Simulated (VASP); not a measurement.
Set up this calculation in VASP 6.6.1, as the native input.

```
Task                   : single point
Functional             : PBEsol
Potentials or basis    : VASP PAW PBE potentials, release 64 (Ni)
Cutoff                 : 520 eV
k mesh                 : 17 × 17 × 5
Occupations            : fermi-dirac, width 0.1 eV
Spin                   : no spin polarisation
Dipole correction      : no
Further INCAR settings : ALGO = Normal; EDIFF = 1e-07; NBANDS = 28
```

The structure of Ni lies in POSCAR:

```
Ni
1.0
    2.3431031985      0.0000000000      0.0000000000
   -1.1715515992      2.0291868935      0.0000000000
    0.0000000000      0.0000000000      7.6758944014
Ni
4
Direct
    1.0000000000      1.0000000000      0.0000000000
    1.0000000000      1.0000000000      0.5000000000
    0.3333333333      0.6666666667      0.2500000000
    0.6666666667      0.3333333333      0.7500000000
```

This isn't the form of Ni at room conditions, which is fcc.

One way to write it, as run:

INCAR

```
SYSTEM = Ni
PREC     = Accurate       ! precision mode
ENCUT    = 520            ! plane-wave cutoff, eV
EDIFF    = 1E-7           ! SCF threshold, eV
ISMEAR   = -1             ! smearing method
SIGMA    = 0.1            ! smearing width, eV
LREAL    = .FALSE.        ! projectors in reciprocal space
LASPH    = .TRUE.         ! aspherical terms in the spheres
NELM     = 100            ! most SCF steps
ALGO     = Normal         ! electronic algorithm
ISIF     = 2              ! what is computed and relaxed
LWAVE    = .FALSE.        ! write WAVECAR
LCHARG   = .FALSE.        ! write CHGCAR
GGA      = PS             ! functional
NBANDS   = 28             ! bands
```

KPOINTS

```
regular mesh
0
G
  17 17 5
  0 0 0
```

Potentials or basis: VASP PAW PBE potentials, release 64 (Ni).

Run with:

```sh
$ cat potpaw_PBE.64/Ni/POTCAR > POTCAR
$ mpirun -np 1 vasp_std > vasp.out
```

It gave:

| Property | Result |
| --- | --- |
| Pressure | 39.7 GPa |
| Band gap on the k mesh | zero (bands 20 and 21 overlap by 0.74 eV) |

Caveat: the cell stands under pressure; the PAW data sets were made with another functional, which shifts forces and pressure a little; the run has no spin polarisation.

It took 57 s on 1 thread of Intel(R) Xeon(R) 6975P-C (Granite Rapids) (shared host), peak memory 0.2 GiB.
